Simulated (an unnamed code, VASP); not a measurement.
## GaSb: VASP beside the unnamed code

The input INCAR:

```
SYSTEM = GaSb
PREC = Accurate
ENCUT = 400
EDIFF = 1E-6
ISMEAR = 0
SIGMA = 0.05
LREAL = .False.
LASPH = .True.
NELM = 120
ALGO = Normal
ISIF = 2
LWAVE = .False.
LCHARG = .False.
LDIPOL = .True.
IDIPOL = 3
DIPOL = 0.5 0.5 0.375
GGA = PE
IVDW = 12
NBANDS = 26
GGA_COMPAT = .False.
NELMDL = -8
```

The input KPOINTS:

```
Automatic mesh
0
Gamma
  6 6 1
  0 0 0
```

The input POSCAR:

```
GaSb
1.0
    4.3491655765      0.0000000000      0.0000000000
   -2.1745827882      3.7664878745      0.0000000000
    0.0000000000      0.0000000000     18.9102903910
Ga Sb
2 2
Direct
    0.3333333333      0.6666666667      0.2752546411
    0.0000000000      1.0000000000      0.5119059618
    0.6666666667      0.3333333333      0.2379656741
    0.3333333333      0.6666666667      0.4746169948
```

Input for the unnamed code:

```yaml
crystal:
  lattice:
    - [4.3491655765, 0.0, 0.0]
    - [-2.1745827882, 3.7664878745, 0.0]
    - [0.0, 0.0, 18.910290391]
  atoms:
    - { symbol: Ga, position: [0.3333333333, 0.6666666667, 0.2752546411] }
    - { symbol: Sb, position: [0.6666666667, 0.3333333333, 0.2379656741] }
    - { symbol: Ga, position: [0.0, 1.0, 0.5119059618] }
    - { symbol: Sb, position: [0.3333333333, 0.6666666667, 0.4746169948] }
basis:
  ecutwfc: 420
kpoints:
  mp_grid: { grid: [6, 6, 1] }
hamiltonian:
  xc: pbe
  pseudopotentials: { kind: paw, paw: { folder: soft_1 } }
  dispersion: d3bj
scf:
  occupations: { method: gaussian, width: 0.05 }
output:
  forces: true
  eigenvalues: true
efield:
  axis: 3
  dipole_correction: true
  ramp_width: 0.04
```

Alike in both runs: task single point; functional PBE; dispersion D3(BJ); k mesh 6 × 6 × 1; occupations gaussian, width 0.05 eV; no spin polarisation.

|  | VASP | unnamed code |
| --- | --- | --- |
| version | VASP 6.6.1 | unnamed code |
| potentials or method | VASP PAW PBE potentials, release 64 (Ga_d, Sb), cutoff 400 eV | scalar-relativistic, plane waves, PAW |
| valence electrons in the cell | 36 | 56 |

|  | VASP | unnamed code | unnamed code less VASP |
| --- | --- | --- | --- |
| gap on the k mesh at the Fermi level (eV) | 0.21 | 0.22 | +0.015 |
| least direct gap on the mesh (eV) | 0.21 | 0.22 | +0.015 |
| rms of the force components (eV/Å) | 0.128 | 0.121 | -0.0067 |

VASP's potentials hold 36 valence electrons a cell and the unnamed code's 56, so a difference there can come from the potentials and not from the codes.

Spin-orbit coupling is off throughout.

Time and hardware:

|  | VASP | unnamed code |
| --- | --- | --- |
| wall time | not given | 6.7 s |
| run on | 1 core | 1 thread |
| processor | Intel Xeon Platinum 8259CL (Skylake/Cascade Lake) | Arm Neoverse V2 |
| launch command | `mpirun -np 1 vasp_std > vasp.out` | `dft run input.yaml --threads 1 --pin off --max-ram 3072MiB --backend cpu --events-out ev --progress --plain --runs-dir out` |

Each run was timed once on a host shared with other jobs, which can slow it. A run may also have computed things that aren't shown. The unnamed code was a development build. These times show the scale of the cost.
